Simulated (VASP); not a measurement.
# Tb2PbF (P4/mmm) in VASP: further runs, part 2 of 2

VASP 6.6.1. The steps go on from the part before.

**4. Relaxation of cell and atoms, PBE**

The input, INCAR:

```
SYSTEM = Tb2PbF
ALGO = Normal ; EDIFF = 1E-7
EDIFFG = -0.04 ; ENCUT = 600
GGA = PE ; GGA_COMPAT = .FALSE.
IBRION = 2 ; ISIF = 3
ISMEAR = 0 ; LASPH = .TRUE.
LCHARG = .FALSE. ; LMAXMIX = 6
LREAL = .FALSE. ; LWAVE = .FALSE.
NELM = 200 ; NELMIN = 4
NSW = 90 ; PREC = Accurate
SIGMA = 0.1
```

The input, KPOINTS:

```
k-points
0
G
  4 4 4
  0 0 0
```

The input, POSCAR:

```
Tb2PbF
1.0
    3.7869626200      0.0000000000      0.0000000000
    0.0000000000      3.7869626200      0.0000000000
    0.0000000000      0.0000000000      7.0841832000
Tb Pb F
2 1 1
Direct
    0.5000000000      0.5000000000      0.0000000000
    0.0000000000      0.0000000000      0.0000000000
    0.5000000000      0.5000000000      0.5000000000
    0.0000000000      0.0000000000      0.5000000000
```

On the command line:

```bash
$ cat potpaw_PBE.64/Tb_3/POTCAR potpaw_PBE.64/Pb_d/POTCAR potpaw_PBE.64/F/POTCAR > POTCAR
$ mpirun -np 1 vasp_std > vasp.out
```

It took 2.7 min on 1 thread of Intel Xeon 6975P-C (Granite Rapids), shared host; peak memory 0.27 GiB.

Results (log left out):

```
Free energy                           : -15.5889 eV
Relaxed volume                        : 29.34 Å³/atom
Relaxed cell                          : a = 4.450 Å, b = 4.450 Å, c = 5.926 Å, α = 90.00°, β = 90.00°, γ = 90.00°
Space group after relaxing (to 0.1 Å) : P4/mmm (No. 123)
Energy gained by relaxing             : 463.7 meV/atom
Ionic steps                           : 9
Pressure after relaxing               : -0.1 GPa
Band gap on the k mesh                : zero (an odd number of electrons rules out a gap without spin polarisation)
```

Stress tensor (GPa, compression positive):
```
-0.19  0.00  0.00
 0.00 -0.19  0.00
 0.00  0.00  0.02
```

Step by step:
```
step  energy change (eV)  largest force (eV/Å)  pressure (GPa)  volume (Å³)
   1              0.0000                0.0000            8.23       101.59
   2             -1.4644                0.0000           -1.19       120.72
   3             -1.5674                0.0000           -2.27       125.33
   4             -1.5904                0.0000           -3.94       134.42
   5             -1.6068                0.0000           -3.07       129.30
   6             -1.8479                0.0000           -0.79       119.73
   7             -1.8518                0.0000           -0.42       118.65
   8             -1.8519                0.0000           -0.34       118.44
   9             -1.8549                0.0000           -0.12       117.36
```

Final structure:
```yaml
crystal:
  lattice:
    - [4.45036, 0.00000, 0.00000]
    - [0.00000, 4.45036, 0.00000]
    - [0.00000, 0.00000, 5.92565]
  atoms:
    - { symbol: Tb, position: [0.50000, 0.50000, 0.00000] }
    - { symbol: Tb, position: [0.00000, 0.00000, 0.00000] }
    - { symbol: Pb, position: [0.50000, 0.50000, 0.50000] }
    - { symbol: F, position: [0.00000, 0.00000, 0.50000] }
```

Levels at points of the mesh, in eV from the Fermi level:
```csv
k point,band 17,band 18,band 19,band 20,band 21,band 22,band 23
"(0.00, 0.00, 0.00)",-2.70,-1.65,-0.46,0.04,1.09,1.09,2.67
"(0.50, 0.00, 0.00)",-1.49,-0.38,-0.12,1.11,1.14,1.45,2.23
"(0.50, 0.50, 0.00)",-0.46,-0.35,-0.28,-0.28,0.55,0.55,1.09
"(0.00, 0.00, 0.50)",-3.01,-1.63,-0.91,-0.46,0.50,0.50,3.88
"(0.50, 0.00, 0.50)",-2.12,-1.17,-0.42,0.34,0.95,1.63,1.95
"(0.50, 0.50, 0.50)",-1.76,-0.73,-0.73,-0.37,0.01,2.08,2.08
```

Caveat: the k points lie up to 0.35 Å⁻¹ apart in the final cell, too coarse for converged energies and pressures of a metal; the volume moved by over 15 % at a fixed basis, so the end points are rough; spin-orbit coupling is left out, which moves the levels of the heavy elements; the 4f electrons are frozen in the core, so they carry no moment and show no levels; the run has no spin polarisation.

**5. Single point, PBE**

This run uses another cell than the first one, of 29.22 Å³/atom.

The input, INCAR:

```
SYSTEM = Tb2PbF
PREC = Accurate
ENCUT = 600
EDIFF = 1E-6
ISMEAR = 0
SIGMA = 0.1
LREAL = .FALSE.
LASPH = .TRUE.
NELM = 200
ALGO = Normal
ISIF = 2
LWAVE = .FALSE.
LCHARG = .FALSE.
GGA = PE
NBANDS = 28
GGA_COMPAT = .FALSE.
LMAXMIX = 6
```

The input, KPOINTS:

```
Automatic mesh
0
G
  10 10 8
  0 0 0
```

The input, POSCAR:

```
Tb2PbF
1.0
    4.4331590707      0.0000000000      0.0000000000
    0.0000000000      4.4331590707      0.0000000000
    0.0000000000      0.0000000000      5.9464745756
Tb Pb F
2 1 1
Direct
    0.5000000000      0.5000000000      0.0000000000
    0.0000000000      0.0000000000      0.0000000000
    0.5000000000      0.5000000000      0.5000000000
    0.0000000000      0.0000000000      0.5000000000
```

Potentials or basis: VASP PAW PBE potentials, release 64 (Tb_3, Pb_d, F), 4f in core.

On the command line:

```bash
$ cat potpaw_PBE.64/Tb_3/POTCAR potpaw_PBE.64/Pb_d/POTCAR potpaw_PBE.64/F/POTCAR > POTCAR
$ mpirun -np 1 vasp_std > vasp.out
```

OUTCAR:

```text
SYSTEM = Tb2PbF
   PREC = Accurate
   ENCUT = 600
   EDIFF = 1E-6
   ISMEAR = 0
   LREAL = .FALSE.
   LASPH = .TRUE.
   NELM = 200
   ISIF = 2
   GGA = PE

 ion  position               nearest neighbor table
   1  0.500  0.500  0.000-   3 2.97   3 2.97   2 3.13   2 3.13   2 3.13   2 3.13
   2  0.000  0.000  0.000-   1 3.13   1 3.13   1 3.13   1 3.13
   3  0.500  0.500  0.500-   1 2.97   1 2.97
   4  0.000  0.000  0.500-

  LATTYP: Found a simple tetragonal cell.
 ALAT       =     4.4331590707
 C/A-ratio  =     1.3413627801

  Lattice vectors:

 A1 = (   4.4331590707,   0.0000000000,   0.0000000000)
 A2 = (   0.0000000000,   4.4331590707,   0.0000000000)
 A3 = (   0.0000000000,   0.0000000000,   5.9464745756)

Analysis of symmetry for initial positions (statically):
=====================================================================
 Subroutine PRICEL returns:
 Original cell was already a primitive cell.

 Routine SETGRP: Setting up the symmetry group for a
 simple tetragonal supercell.

 Subroutine GETGRP returns: Found 16 space group operations
 (whereof 16 operations were pure point group operations)
 out of a pool of 16 trial point group operations.

The static configuration has the point symmetry D_4h.

Analysis of symmetry for dynamics (positions and initial velocities):
=====================================================================
 Subroutine PRICEL returns:
 Original cell was already a primitive cell.

 Routine SETGRP: Setting up the symmetry group for a
 simple tetragonal supercell.

 Subroutine GETGRP returns: Found 16 space group operations
 (whereof 16 operations were pure point group operations)
 out of a pool of 16 trial point group operations.

The dynamic configuration has the point symmetry D_4h.

 Subroutine INISYM returns: Found 16 space group operations
 (whereof 16 operations are pure point group operations),
 and found     1 'primitive' translations

----------------------------------------------------------------------------------------

                                     Primitive cell

  volume of cell :     116.8655

  direct lattice vectors                    reciprocal lattice vectors
     4.433159071  0.000000000  0.000000000     0.225572776  0.000000000  0.000000000
     0.000000000  4.433159071  0.000000000     0.000000000  0.225572776  0.000000000
     0.000000000  0.000000000  5.946474576     0.000000000  0.000000000  0.168166867

  length of vectors
     4.433159071  4.433159071  5.946474576     0.225572776  0.225572776  0.168166867

  position of ions in fractional coordinates (direct lattice)
     0.500000000  0.500000000  0.000000000
     0.000000000  0.000000000  0.000000000
     0.500000000  0.500000000  0.500000000
     0.000000000  0.000000000  0.500000000

  ion indices of the primitive-cell ions
   primitive index   ion index
                 1           1
                 2           2
                 3           3
                 4           4

----------------------------------------------------------------------------------------

 KPOINTS: Automatic mesh

Automatic generation of k-mesh.
 Grid dimensions read from file:
 generate k-points for:   10   10    8

 Generating k-lattice:

  Cartesian coordinates                     Fractional coordinates (reciprocal lattice)
     0.022557278  0.000000000  0.000000000     0.100000000  0.000000000  0.000000000
     0.000000000  0.022557278  0.000000000     0.000000000  0.100000000  0.000000000
     0.000000000  0.000000000  0.021020858     0.000000000  0.000000000  0.125000000

  Length of vectors
     0.022557278  0.022557278  0.021020858

  Shift w.r.t. Gamma in fractional coordinates (k-lattice)
     0.000000000  0.000000000  0.000000000

 Subroutine IBZKPT returns following result:
 ===========================================

 Found    105 irreducible k-points:

 Following reciprocal coordinates:
            Coordinates               Weight
  0.000000  0.000000  0.000000      1.000000
  0.100000  0.000000  0.000000      4.000000
  0.200000  0.000000  0.000000      4.000000
  0.300000  0.000000  0.000000      4.000000
  0.400000  0.000000  0.000000      4.000000
  0.500000  0.000000  0.000000      2.000000
[... 16 lines left out ...]
  0.100000  0.000000  0.125000      8.000000
  0.200000  0.000000  0.125000      8.000000
 [... further k-points ...]
   k-points           NKPTS =    105   k-points in BZ     NKDIM =    105   number of bands    NBANDS=     28
   number of dos      NEDOS =    301   number of ions     NIONS =      4
   total plane-waves  NPLWV =  62208
   dimension x,y,z NGX =    36 NGY =   36 NGZ =   48
   dimension x,y,z NGXF=    72 NGYF=   72 NGZF=   96
   ions per type =               2   1   1
   NGX,Y,Z   is equivalent  to a cutoff of  13.50, 13.50, 13.42 a.u.
   NGXF,Y,Z  is equivalent  to a cutoff of  27.00, 27.00, 26.84 a.u.
 SYSTEM =  Tb2PbF
   PREC   = accura    normal or accurate (medium, high low for compatibility)
   ISTART =      0    job   : 0-new  1-cont  2-samecut
   ICHARG =      2    charge: 1-file 2-atom 10-const
   ISPIN  =      1    spin polarized calculation?
   LNONCOLLINEAR =      F non collinear calculations
   LSORBIT =      F    spin-orbit coupling
   LASPH  =      T    aspherical Exc in radial PAW
   ENCUT  =  600.0 eV  44.10 Ry    6.64 a.u.   8.85  8.85 11.88*2*pi/ulx,y,z
   NELM   =    200;   NELMIN=  2; NELMDL= -5     # of ELM steps
   EDIFF  = 0.1E-05   stopping-criterion for ELM
   LREAL  =      F    real-space projection
   EDIFFG = 0.1E-04   stopping-criterion for IOM
   NSW    =      0    number of steps for IOM
   IBRION =     -1    ionic relax: 0-MD 1-quasi-New 2-CG
   NFREE  =      0    steps in history (QN), initial steepest desc. (CG)
   ISIF   =      2    stress and relaxation
   ISYM   =      2    0-nonsym 1-usesym 2-fastsym
   POTIM  = 0.5000    time-step for ionic-motion
   TEBEG  =    0.0;   TEEND  =   0.0 temperature during run
   PSTRESS=    0.0 pullay stress
   NELECT =      39.0000    total number of electrons
   NUPDOWN=      -1.0000    fix difference up-down
   EMIN   =  10.00;   EMAX   =-10.00  energy-range for DOS
   EFERMI =   0.00;   METHOD = LEGACY
   ISMEAR =     0;   SIGMA  =   0.10  broadening in eV -4-tet -1-fermi 0-gaus
   EFERMI_NEDOS =   21; number of points for ismear=-14 and -15
   IALGO  =     38    algorithm
   IMIX   =      4    mixing-type and parameters
     AMIX     =   0.40;   BMIX     =  1.00
     AMIX_MAG =   1.60;   BMIX_MAG =  1.00
  volume/ion in A,a.u.               =      29.22       197.16
  Fermi-wavevector in a.u.,A,eV,Ry     =   1.135536  2.145852 17.543928  1.289442
  Thomas-Fermi vector in A             =   2.272241
   LORBIT       =      0    0 simple, 1 ext, 2 COOP (PROOUT), +10 PAW based schemes
   GGA     = PE    functional components
   LHFCALC =     F    Hartree Fock is set to
   AEXX    =    0.0000 exact exchange contribution
   IVDW    =     0    specifies the selected vdW correction
   LEPSILON=     F    determine dielectric tensor
   LRPA    =     F    only Hartree local field effects (RPA)
 non-spin polarized calculation
 Gauss-broadening in eV      SIGMA  =   0.10
  energy-cutoff  :      600.00
  volume of cell :      116.87
 maximum number of plane-waves:      3944
 NGX is ok and might be reduce to    36

 number of electron      38.9999993 magnetization

 Free energy of the ion-electron system (eV)
  ---------------------------------------------------
  ext. energy  EPLUGINS =         0.00000000
  ---------------------------------------------------
  free energy    TOTEN  =       -15.63821566 eV

  energy without entropy =      -15.61097225  energy(sigma->0) =      -15.62459395

 E-fermi :   3.0013     XC(G=0):  -9.2635

 val. band max:        3.0006584717   @ k =   0.5000   0.3000   0.0000
 cond. band min:       3.0031001295   @ k =   0.2000   0.1000   0.3750
 fundamental gap:      0.0024416577
 Fermi energy:         3.0012868690

 k-point     1 :       0.0000    0.0000    0.0000
  band No.  band energies     occupation
      1     -20.2544      2.00000
      2     -20.2544      2.00000
      3     -20.0312      2.00000
      4     -19.2455      2.00000
      5     -19.0346      2.00000
      6     -19.0346      2.00000
[... 20 lines left out ...]
     27       7.7763      0.00000
[... 691 lines left out ...]
      6     -19.1176      2.00000
[... 20 lines left out ...]
     27       7.2735      0.00000
     28       8.3239      0.00000

 [... further k-points ...]

------------------------ aborting loop because EDIFF is reached ----------------------------------------

  FORCE on cell =-STRESS in cart. coord.  units (eV):
  Direction    XX          YY          ZZ          XY          YZ          ZX
  --------------------------------------------------------------------------------------
  -------------------------------------------------------------------------------------
  Total        0.0280243      0.0280243     -0.0041695      0.0000000      0.0000000      0.0000000
  in kB        0.3842015      0.3842015     -0.0571626      0.0000000      0.0000000      0.0000000
  external PRESSURE =       0.2370801 kB  Pullay stress =       0.0000000 kB

 VOLUME and BASIS-vectors are now :
 -----------------------------------------------------------------------------
  energy-cutoff  :      600.00
  volume of cell :      116.87
      direct lattice vectors                 reciprocal lattice vectors
     4.433159071  0.000000000  0.000000000     0.225572776  0.000000000  0.000000000
     0.000000000  4.433159071  0.000000000     0.000000000  0.225572776  0.000000000
     0.000000000  0.000000000  5.946474576     0.000000000  0.000000000  0.168166867

 POSITION                                       TOTAL-FORCE (eV/Angst)
 -----------------------------------------------------------------------------------
      2.21658      2.21658      0.00000         0.000000      0.000000      0.000000
      0.00000      0.00000      0.00000         0.000000      0.000000      0.000000
      2.21658      2.21658      2.97324         0.000000      0.000000      0.000000
      0.00000      0.00000      2.97324         0.000000      0.000000      0.000000
 -----------------------------------------------------------------------------------
    total drift:                                0.000000      0.000000      0.000000

  FREE ENERGIE OF THE ION-ELECTRON SYSTEM (eV)
  ---------------------------------------------------
  free  energy   TOTEN  =       -15.6382156577 eV

  energy  without entropy=      -15.6109722522  energy(sigma->0) =      -15.62459395
```

Wall time 2 min (1 thread of Intel Xeon 6975P-C (Granite Rapids), shared host); peak memory 0.54 GiB.

What came out:

- Free energy: -15.6382 eV
- Pressure: 0.0 GPa
- Band gap on the k mesh: zero (an odd number of electrons rules out a gap without spin polarisation)

Caveat: spin-orbit coupling is left out, which moves the levels of the heavy elements; the 4f electrons are frozen in the core, so they carry no moment and show no levels; the run has no spin polarisation.

**6. The runs side by side**

```csv
task,cell,k mesh,gap on the mesh (eV),pressure (GPa)
single point,"a = 3.787, b = 3.787, c = 7.084 Å, 4 atoms",4 × 4 × 4,none,8.2
single point,"a = 4.452, b = 4.452, c = 5.950 Å, 4 atoms",4 × 4 × 4,none,-0.1
relaxation of cell and atoms,"relaxed from a = 3.787, b = 3.787, c = 7.084 Å, 4 atoms",4 × 4 × 4,none,-0.1
single point,"a = 4.433, b = 4.433, c = 5.946 Å, 4 atoms",10 × 10 × 8,none,0.0
```

Alike in all rows: level PBE; potentials or basis VASP PAW PBE potentials, release 64 (Tb_3, Pb_d, F), 4f in core; no spin polarisation; cutoff (eV) 600; smearing gaussian 0.1 eV.

Caveats: some runs use coarse meshes; spin-orbit coupling is left out, which moves the levels of the heavy elements; the 4f electrons are frozen in the core, so they carry no moment and show no levels; the run has no spin polarisation; the volume moved by over 15 % at a fixed basis, so the end points are rough (at least some runs).

Total energies depend on the potentials used, so only differences within one code and one set of settings carry meaning.

The gap in the log of VASP goes by the Fermi energy; the results here count the filled bands.